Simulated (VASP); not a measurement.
# YbCoGe5 (P4/mmm) in VASP: single point with r2SCAN

Aim: the single point of YbCoGe5 with r2SCAN.

Program: VASP 6.6.1. These are calculated values, not measurements. Logs are shortened: lines on timing, memory, paths and dates and some standing lists are left out, and cuts for length are marked.

**1. The cell of the first run**

Symmetry: P4/mmm, No. 123, tetragonal system. Conventional cell: a = 4.103 Å, b = 4.103 Å, c = 6.690 Å, α = 90.00°, β = 90.00°, γ = 90.00°. Yb (site symmetry 4/mmm) has 12 Ge at 2.89 to 2.90 Å and 2 Co at 3.35 Å within 3.8 Å. Ge (site symmetry 4/mmm) has 8 Ge at 2.89 Å and 4 Yb at 2.90 Å within 3.8 Å. Ge (site symmetry 2mm) has 2 Co at 2.43 Å and 7 Ge at 2.61 to 2.90 Å and 2 Yb at 2.89 Å within 3.2 Å. Co (site symmetry 4/mmm) has 8 Ge at 2.43 Å within 3.2 Å.

**2. Single point, r2SCAN**

File POSCAR:

```
YbCoGe5
1.0
    4.1033270000      0.0000000000      0.0000000000
    0.0000000000      4.1033270000      0.0000000000
    0.0000000000      0.0000000000      6.6900700000
Yb Ge Co
1 5 1
Direct
    0.0000000000      0.0000000000      0.0000000000
    0.5000000000      0.5000000000      0.0000000000
    0.5000000000      0.0000000000      0.3046900000
    0.0000000000      0.5000000000      0.3046900000
    0.5000000000      0.0000000000      0.6953100000
    0.0000000000      0.5000000000      0.6953100000
    0.0000000000      0.0000000000      0.5000000000
```

File INCAR.step1:

```
SYSTEM = YbCoGe5
ALGO = Normal
EDIFF = 1E-4
ENCUT = 520
GGA = PE
ISMEAR = -5
LASPH = .True.
LCHARG = .False.
LREAL = .False.
LWAVE = .True.
NBANDS = 60
NELM = 100
PREC = Accurate
SIGMA = 0.1
```

File INCAR.step2:

```
SYSTEM = YbCoGe5
ALGO = Normal
EDIFF = 1E-6
ENCUT = 520
ISIF = 2
ISMEAR = -5
ISTART = 1
LASPH = .True.
LCHARG = .False.
LMIXTAU = .True.
LREAL = .False.
LWAVE = .False.
METAGGA = R2SCAN
NBANDS = 60
NELM = 100
PREC = Accurate
SIGMA = 0.1
```

File KPOINTS:

```
k-points
0
Gamma
  5 5 3
  0 0 0
```

Potentials or basis: VASP PAW PBE potentials, release 64 (Yb, Ge_d, Co).

The run is started by

```console
$ cat potpaw_PBE.64/Yb/POTCAR potpaw_PBE.64/Ge_d/POTCAR potpaw_PBE.64/Co/POTCAR > POTCAR
$ cp INCAR.step1 INCAR
$ mpirun -np 1 vasp_std > vasp.out
$ cp INCAR.step2 INCAR
$ mpirun -np 1 vasp_std > vasp.out
```

OUTCAR:

```text
SYSTEM = YbCoGe5
   EDIFF = 1E-6
   ENCUT = 520
   ISIF = 2
   ISMEAR = -5
   ISTART = 1
   LASPH = .True.
   LREAL = .False.
   METAGGA = R2SCAN
   NELM = 100
   PREC = Accurate

 ion  position               nearest neighbor table
   1  0.000  0.000  0.000-   3 2.89   4 2.89   5 2.89   6 2.89   4 2.89   6 2.89   3 2.89   5 2.89
                             2 2.90   2 2.90   2 2.90   2 2.90   7 3.35   7 3.35
   2  0.500  0.500  0.000-   3 2.89   4 2.89   5 2.89   6 2.89   3 2.89   5 2.89   4 2.89   6 2.89
                             1 2.90   1 2.90   1 2.90   1 2.90
   3  0.500  0.000  0.305-   7 2.43   7 2.43   5 2.61   2 2.89   2 2.89   1 2.89   1 2.89   4 2.90
                             4 2.90   4 2.90   4 2.90
   4  0.000  0.500  0.305-   7 2.43   7 2.43   6 2.61   2 2.89   1 2.89   1 2.89   2 2.89   3 2.90
                             3 2.90   3 2.90   3 2.90
   5  0.500  0.000  0.695-   7 2.43   7 2.43   3 2.61   2 2.89   2 2.89   1 2.89   1 2.89   6 2.90
                             6 2.90   6 2.90   6 2.90
   6  0.000  0.500  0.695-   7 2.43   7 2.43   4 2.61   2 2.89   1 2.89   1 2.89   2 2.89   5 2.90
                             5 2.90   5 2.90   5 2.90
   7  0.000  0.000  0.500-   3 2.43   4 2.43   5 2.43   6 2.43   4 2.43   6 2.43   3 2.43   5 2.43
                             1 3.35   1 3.35

  LATTYP: Found a simple tetragonal cell.
 ALAT       =     4.1033270000
 C/A-ratio  =     1.6304013792

  Lattice vectors:

 A1 = (   4.1033270000,   0.0000000000,   0.0000000000)
 A2 = (   0.0000000000,   4.1033270000,   0.0000000000)
 A3 = (   0.0000000000,   0.0000000000,   6.6900700000)

Analysis of symmetry for initial positions (statically):
=====================================================================
 Subroutine PRICEL returns:
 Original cell was already a primitive cell.

 Routine SETGRP: Setting up the symmetry group for a
 simple tetragonal supercell.

 Subroutine GETGRP returns: Found 16 space group operations
 (whereof 16 operations were pure point group operations)
 out of a pool of 16 trial point group operations.

The static configuration has the point symmetry D_4h.

Analysis of symmetry for dynamics (positions and initial velocities):
=====================================================================
 Subroutine PRICEL returns:
 Original cell was already a primitive cell.

 Routine SETGRP: Setting up the symmetry group for a
 simple tetragonal supercell.

 Subroutine GETGRP returns: Found 16 space group operations
 (whereof 16 operations were pure point group operations)
 out of a pool of 16 trial point group operations.

The dynamic configuration has the point symmetry D_4h.

 Subroutine INISYM returns: Found 16 space group operations
 (whereof 16 operations are pure point group operations),
[... 105 lines left out ...]
   PSTRESS=    0.0 pullay stress
   NELECT =     103.0000    total number of electrons
   NUPDOWN=      -1.0000    fix difference up-down
   EMIN   =  10.00;   EMAX   =-10.00  energy-range for DOS
   EFERMI =   0.00;   METHOD = LEGACY
   ISMEAR =    -5;   SIGMA  =   0.10  broadening in eV -4-tet -1-fermi 0-gaus
   EFERMI_NEDOS =   21; number of points for ismear=-14 and -15
   IALGO  =     38    algorithm
   IMIX   =      4    mixing-type and parameters
     AMIX     =   0.40;   BMIX     =  1.00
     AMIX_MAG =   1.60;   BMIX_MAG =  1.00
  volume/ion in A,a.u.               =      16.09       108.59
  Fermi-wavevector in a.u.,A,eV,Ry     =   1.588984  3.002745 34.352956  2.524871
  Thomas-Fermi vector in A             =   2.687904
   LORBIT       =      0    0 simple, 1 ext, 2 COOP (PROOUT), +10 PAW based schemes
   METAGGA = R2SCAN    functional components
   LHFCALC =     F    Hartree Fock is set to
   AEXX    =    0.0000 exact exchange contribution
   IVDW    =     0    specifies the selected vdW correction
   LEPSILON=     F    determine dielectric tensor
   LRPA    =     F    only Hartree local field effects (RPA)
 non-spin polarized calculation
 Fermi weights with tetrahedron method with Bloechl corrections
  energy-cutoff  :      520.00
  volume of cell :      112.64
 maximum number of plane-waves:      3057
 NGX is ok and might be reduce to    32
   NGX = 15   NGY = 15   NGZ = 25

 number of electron     103.0000024 magnetization

 Free energy of the ion-electron system (eV)
  ---------------------------------------------------
  ext. energy  EPLUGINS =         0.00000000
  ---------------------------------------------------
  free energy    TOTEN  =      -119.03685442 eV

  energy without entropy =     -119.03685442  energy(sigma->0) =     -119.03685442

 E-fermi :   7.8202     XC(G=0): -13.3203

 val. band max:        8.0597249171   @ k =   0.2000   0.2000   0.0000
 cond. band min:       7.7075021610   @ k =   0.2000   0.0000   0.0000
 fundamental gap:     -0.3522227561
 Fermi energy:         7.8201669572

 k-point     1 :       0.0000    0.0000    0.0000
  band No.  band energies     occupation
      1     -45.4271      2.00000
      2     -17.9700      2.00000
      3     -17.9515      2.00000
      4     -17.9451      2.00000
      5     -17.9376      2.00000
      6     -17.9284      2.00000
[... 745 lines left out ...]
     59      13.3677      0.00000
     60      13.5353      0.00000

------------------------ aborting loop because EDIFF is reached ----------------------------------------

  FORCE on cell =-STRESS in cart. coord.  units (eV):
  Direction    XX          YY          ZZ          XY          YZ          ZX
  --------------------------------------------------------------------------------------
  -------------------------------------------------------------------------------------
  Total        4.4563682      4.4563682      5.6445768      0.0000000      0.0000000      0.0000000
  in kB       63.3853261     63.3853261     80.2858570      0.0000000      0.0000000      0.0000000
  external PRESSURE =      69.0188364 kB  Pullay stress =       0.0000000 kB

 VOLUME and BASIS-vectors are now :
 -----------------------------------------------------------------------------
  energy-cutoff  :      520.00
  volume of cell :      112.64
      direct lattice vectors                 reciprocal lattice vectors
     4.103327000  0.000000000  0.000000000     0.243704682  0.000000000  0.000000000
     0.000000000  4.103327000  0.000000000     0.000000000  0.243704682  0.000000000
     0.000000000  0.000000000  6.690070000     0.000000000  0.000000000  0.149475267

 POSITION                                       TOTAL-FORCE (eV/Angst)
 -----------------------------------------------------------------------------------
      0.00000      0.00000      0.00000        -0.000000      0.000000     -0.000000
      2.05166      2.05166      0.00000        -0.000000      0.000000     -0.000000
      2.05166      0.00000      2.03840        -0.000000     -0.000000      0.368016
      0.00000      2.05166      2.03840         0.000000      0.000000      0.368016
      2.05166      0.00000      4.65167         0.000000     -0.000000     -0.368016
      0.00000      2.05166      4.65167        -0.000000     -0.000000     -0.368016
      0.00000      0.00000      3.34504        -0.000000      0.000000     -0.000000
 -----------------------------------------------------------------------------------
    total drift:                                0.000000     -0.000000     -0.000000

  FREE ENERGIE OF THE ION-ELECTRON SYSTEM (eV)
  ---------------------------------------------------
  free  energy   TOTEN  =      -119.0368544193 eV

  energy  without entropy=     -119.0368544193  energy(sigma->0) =     -119.03685442
```

OSZICAR.step1:

```text
N       E                     dE             d eps       ncg     rms          rms(c)
DAV:   1     0.111874239834E+04    0.11187E+04   -0.41960E+04  2124   0.803E+03
DAV:   2     0.235339355223E+03   -0.88340E+03   -0.85129E+03  1876   0.156E+03
DAV:   3    -0.176466338770E+01   -0.23710E+03   -0.23154E+03  1748   0.332E+02
DAV:   4    -0.317712542414E+02   -0.30007E+02   -0.29223E+02  2024   0.121E+02
[... 30 lines left out ...]
DAV:  35    -0.343920539750E+02   -0.11477E-02   -0.12949E-02  2328   0.614E-01    0.368E+00
DAV:  36    -0.343932824539E+02   -0.12285E-02   -0.56831E-03  1704   0.229E+00    0.227E+00
DAV:  37    -0.343913447667E+02    0.19377E-02   -0.79315E-03  1696   0.342E+00    0.228E+00
DAV:  38    -0.343900748409E+02    0.12699E-02   -0.22123E-03  1776   0.106E+00    0.111E+00
DAV:  39    -0.343899913063E+02    0.83535E-04   -0.67116E-04  1648   0.310E-01
   1 F= -.34389991E+02 E0= -.34389991E+02  d E =0.000000E+00
```

It took 5 min on 1 thread of Intel Xeon 6975P-C (Granite Rapids), shared host; peak memory 0.3 GiB.

What came out:

* Free energy: -119.0369 eV
* Pressure: 6.9 GPa
* Largest force: 0.368 eV/Å
* Band gap on the k mesh: zero (an odd number of electrons rules out a gap without spin polarisation)

Forces in eV/Å, atoms in the order of the input:
```
Yb   0.000  0.000  0.000
Ge   0.000  0.000  0.000
Ge   0.000  0.000  0.368
Ge   0.000  0.000  0.368
Ge   0.000  0.000 -0.368
Ge   0.000  0.000 -0.368
Co   0.000  0.000  0.000
```

Caveat: the cell stands under pressure; the PAW data sets were made with another functional, which shifts forces and pressure a little; spin-orbit coupling is left out, which moves the levels of the heavy elements; the run has no spin polarisation; tetrahedron occupations give inexact forces and stress in metals. Spin polarisation is off, so any magnetic state and its effect on volume and gap are missing.
